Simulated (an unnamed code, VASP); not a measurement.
One calculation of KMn, two programs

POSCAR

```
KMn
1.0
    0.0000000000      3.0023680000      3.0023680000
    3.0023680000      0.0000000000      3.0023680000
    3.0023680000      3.0023680000      0.0000000000
K Mn
1 1
Direct
    0.0000000000      0.0000000000      0.0000000000
    0.5000000000      0.5000000000      0.5000000000
```

File INCAR.step1:

```
SYSTEM = KMn
PREC = Accurate
ENCUT = 550
ISMEAR = 1
SIGMA = 0.0549
LREAL = .FALSE.
LASPH = .TRUE.
NELM = 120
NBANDS = 18
GGA = PE
ALGO = Normal
EDIFF = 1E-5
LWAVE = .TRUE.
LCHARG = .FALSE.
GGA_COMPAT = .FALSE.
```

Contents of INCAR.step2:

```
SYSTEM = KMn
PREC = Accurate
ENCUT = 550
EDIFF = 1E-6
ISMEAR = 1
SIGMA = 0.0549
LREAL = .FALSE.
LASPH = .TRUE.
NELM = 120
ALGO = Normal
ISIF = 2
LWAVE = .FALSE.
LCHARG = .FALSE.
METAGGA = R2SCAN
LMIXTAU = .TRUE.
NBANDS = 18
ISTART = 1
GGA_COMPAT = .FALSE.
```

File KPOINTS:

```
Automatic mesh
0
G
  7 7 7
  0 0 0
```

Input for the unnamed code:

```yaml
crystal:
  lattice:
    - [0.0, 3.002368, 3.002368]
    - [3.002368, 0.0, 3.002368]
    - [3.002368, 3.002368, 0.0]
  atoms:
    - { symbol: K, position: [0.0, 0.0, 0.0] }
    - { symbol: Mn, position: [0.5, 0.5, 0.5] }
  symmetry: { tolerance: 0.0003 }
kpoints:
  mp_grid: { grid: [7, 7, 7], shift: [0, 0, 0] }
  band_path:
    path:
      - [0.0, 0.0, 0.0]
      - [0.5, 0.0, 0.5]
      - [0.625, 0.25, 0.625]
      - [0.375, 0.375, 0.75]
      - [0.0, 0.0, 0.0]
      - [0.5, 0.5, 0.5]
      - [0.5, 0.25, 0.75]
      - [0.5, 0.0, 0.5]
    npoints: 8
magnetization:
  spin_polarized: false
scf:
  occupations: { method: methfessel_paxton, width: 0.0549 }
  lower_state_search: "off"
  max_iter: 200
hamiltonian:
  pseudopotentials: { kind: paw }
  xc: r2scan
basis:
  ecutwfc: 500
  fft_grid_basis: typed
output:
  forces: true
  stress: true
  eigenvalues: true
  bader: true
  populations: true
  elf: true
  write_potential: true
  volumetric_format: npy
  dos:
    e_range: [-12, 8]
    de: 0.05
    projected: { site_lists: { K: [K], Mn: [Mn] } }
checkpoint:
  read: saved_state
```

Alike in both runs: task single point; functional r2SCAN; k mesh 7 × 7 × 7; occupations methfessel-paxton of order 1, width 0.0549 eV; no spin polarisation.

|  | VASP | unnamed code |
| --- | --- | --- |
| version | VASP 6.6.1 | unnamed code |
| potentials or method | VASP PAW PBE potentials, release 64 (K_sv, Mn_pv) | PAW plane waves |
| plane-wave cutoff (eV) | 550 | 500 |
| valence electrons in the cell | 22 | 24 |

|  | VASP | unnamed code | unnamed code less VASP |
| --- | --- | --- | --- |
| pressure (GPa) | 3.9 | 1.6 | -2.29 |

VASP's potentials were made for PBE, not for r2SCAN. VASP's potentials hold 22 valence electrons a cell and the unnamed code's 24, so a difference there can come from the potentials and not from the codes.
